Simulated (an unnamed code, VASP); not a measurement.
# Two plane-wave programs on Mg4O

INCAR

```
PREC = Accurate
ENCUT = 520
EDIFF = 1E-6
ISMEAR = 0
SIGMA = 0.1
LREAL = False
LASPH = True
NELM = 80
ALGO = Normal
ISIF = 2
LWAVE = False
LCHARG = True
LDIPOL = True
IDIPOL = 3
DIPOL = 0.5 0.5 0.337
LELF = True
LVHAR = True
LVACPOTAV = True
NBANDS = 15
```

File KPOINTS:

```
Automatic mesh
0
Gamma
  8 5 1
```

POSCAR

```
Mg4O
1.0
    3.1466128697      0.0000000000      0.0000000000
    0.0000000000      5.0388886589      0.0000000000
    0.0000000000      0.0000000000     20.5846139733
Mg O
4 1
Direct
    0.0000000000      0.7500000000      0.1943198937
    0.5000000000      0.2500000000      0.2384474589
    0.5000000000      0.7500000000      0.3306067122
    0.0000000000      0.2500000000      0.3684603453
    0.0000000000      0.2500000000      0.5545216436
```

Input for the unnamed code:

```yaml
crystal:
  lattice:
    - [3.1466128697, 0.0, 0.0]
    - [0.0, 5.0388886589, 0.0]
    - [0.0, 0.0, 20.5846139733]
  atoms:
    - { symbol: Mg, position: [0.0, 0.75, 0.1943198937] }
    - { symbol: Mg, position: [0.5, 0.25, 0.2384474589] }
    - { symbol: Mg, position: [0.5, 0.75, 0.3306067122] }
    - { symbol: Mg, position: [0.0, 0.25, 0.3684603453] }
    - { symbol: O, position: [0.0, 0.25, 0.5545216436] }
basis:
  ecutwfc: 420
kpoints:
  mp_grid: { grid: [8, 5, 1] }
hamiltonian:
  xc: lda
scf:
  occupations: { method: gaussian, width: 0.1 }
output:
  forces: true
  eigenvalues: true
efield:
  axis: 3
  dipole_correction: true
  ramp_width: 0.04
```

Alike in both runs: task single point; functional LDA; k mesh 8 × 5 × 1; occupations gaussian, width 0.1 eV; no spin polarisation.

```csv
,VASP,unnamed code
version,VASP 6.6.1,unnamed code
potentials or method,"VASP PAW LDA potentials, release 64 (Mg, O)","scalar-relativistic, plane waves, PAW"
plane-wave cutoff (eV),520,420
valence electrons in the cell,14,46
```

|  | VASP | unnamed code | unnamed code less VASP |
| --- | --- | --- | --- |
| gap on the k mesh at the Fermi level (eV) | none | none | - |
| rms of the force components (eV/Å) | 0.213 | 0.212 | -0.0009 |
| work function, face that differs most (eV) | 3.74 | 3.73 | -0.013 |

LDA's correlation is that of Perdew and Zunger in VASP and of Perdew and Wang (1992) in the unnamed code. Atom by atom the forces differ by 0.007 eV/Å (rms over components). A gap of «none» marks a metal or a gap that the smearing closes. VASP's potentials hold 14 valence electrons a cell and the unnamed code's 46, so a difference there can come from the potentials and not from the codes.

How long it took:

- unnamed code: 12 s of wall time on 1 thread of an Arm Neoverse V2, started by `dft run input.yaml --threads 1 --pin off --max-ram 3072MiB --backend cpu --events-out ev --progress --plain --runs-dir out`.

Each run was timed once on a host shared with other jobs, which can slow it. A time includes anything else that the run computed. The unnamed code was a development build.
